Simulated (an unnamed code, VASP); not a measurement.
## One calculation of As, two programs

Contents of INCAR:

```
PREC     = Accurate       # precision mode
ENCUT    = 400            # plane-wave cutoff, eV
EDIFF    = 1E-6           # SCF threshold, eV
ISMEAR   = 0              # smearing method
SIGMA    = 0.04           # smearing width, eV
LREAL    = False          # projectors in reciprocal space
LASPH    = True           # aspherical terms in the spheres
NELM     = 120            # most SCF steps
ALGO     = Normal         # electronic algorithm
ISIF     = 2              # what is computed and relaxed
LWAVE    = False          # write WAVECAR
LCHARG   = True           # write CHGCAR
LDIPOL   = True         
IDIPOL   = 3            
DIPOL    = 0.5 0.5 0.592
GGA      = PE             # functional
IVDW     = 12             # dispersion correction
LELF     = True           # ELF
LVHAR    = True         
LVACPOTAV= True         
NBANDS   = 30             # bands
GGA_COMPAT= False        
NELMDL   = -8
```

File KPOINTS:

```
regular mesh
0
Gamma
  6 6 1
```

The input POSCAR:

```
As
1.0
    0.0000000000      7.0533500539      0.0000000000
   -6.1083803285     -3.5266750270      0.0000000000
    0.0000000000      0.0000000000     20.2800000000
As
8
Direct
    0.1666666667      0.3333333333      0.5580077824
    0.1592055796      0.8307912747      0.5580602568
    0.6633286155      0.3340220712      0.5551071180
    0.6642947101      0.8382176346      0.5580164085
    0.3336249479      0.1668149685      0.6268169291
    0.3301151346      0.6674450409      0.6272026585
    0.8307238330      0.1717250136      0.6268265850
    0.8256935775      0.6636997087      0.6268352794
```

Input for the unnamed code:

```yaml
crystal:
  lattice:
    - [0.0, 7.0533500539, 0.0]
    - [-6.1083803285, -3.526675027, 0.0]
    - [0.0, 0.0, 20.28]
  atoms:
    - { symbol: As, position: [0.1666666667, 0.3333333333, 0.5580077824] }
    - { symbol: As, position: [0.1592055796, 0.8307912747, 0.5580602568] }
    - { symbol: As, position: [0.6633286155, 0.3340220712, 0.555107118] }
    - { symbol: As, position: [0.6642947101, 0.8382176346, 0.5580164085] }
    - { symbol: As, position: [0.3336249479, 0.1668149685, 0.6268169291] }
    - { symbol: As, position: [0.3301151346, 0.6674450409, 0.6272026585] }
    - { symbol: As, position: [0.830723833, 0.1717250136, 0.626826585] }
    - { symbol: As, position: [0.8256935775, 0.6636997087, 0.6268352794] }
basis:
  ecutwfc: 420
kpoints:
  mp_grid: { grid: [6, 6, 1] }
hamiltonian:
  xc: pbe
  dispersion: d3bj
  pseudopotentials: { kind: paw, paw: { folder: soft_1 } }
scf:
  occupations: { method: gaussian, width: 0.04 }
  n_extra_bands: 8
  max_iter: 160
output:
  forces: true
  eigenvalues: true
  write_density: true
  write_potential: true
  elf: true
  volumetric_format: npy
efield:
  axis: 3
  dipole_correction: true
```

Alike in both runs: task single point; functional PBE; dispersion D3(BJ); k mesh 6 × 6 × 1; occupations gaussian, width 0.04 eV; no spin polarisation.

|  | VASP | unnamed code |
| --- | --- | --- |
| version | VASP 6.6.1 | unnamed code |
| potentials or method | VASP PAW PBE potentials, release 64 (As) | scalar-relativistic, plane waves, PAW |
| plane-wave cutoff (eV) | 400 | 420 |
| valence electrons in the cell | 40 | 120 |

```tsv
	VASP	unnamed code	unnamed code less VASP
gap on the k mesh at the Fermi level (eV)	1.40	1.40	-0.005
least direct gap on the mesh (eV)	1.83	1.84	+0.006
rms of the force components (eV/Å)	0.067	0.053	-0.0141
```

Atom by atom the forces differ by 0.054 eV/Å (rms over components). VASP's potentials hold 40 valence electrons a cell and the unnamed code's 120, so a difference there can come from the potentials and not from the codes.

Time and hardware:

- unnamed code: 43 s of wall time on 4 threads of an AMD EPYC 7R43 (Zen 3), started by `dft run input.yaml --threads 4 --pin off --max-ram 10240MiB --backend cpu --events-out ev --progress --plain --runs-dir out`.

Each time is that of a single run on a host shared with other jobs, which can slow it. A time includes anything else that the run computed. The unnamed code was a development build.
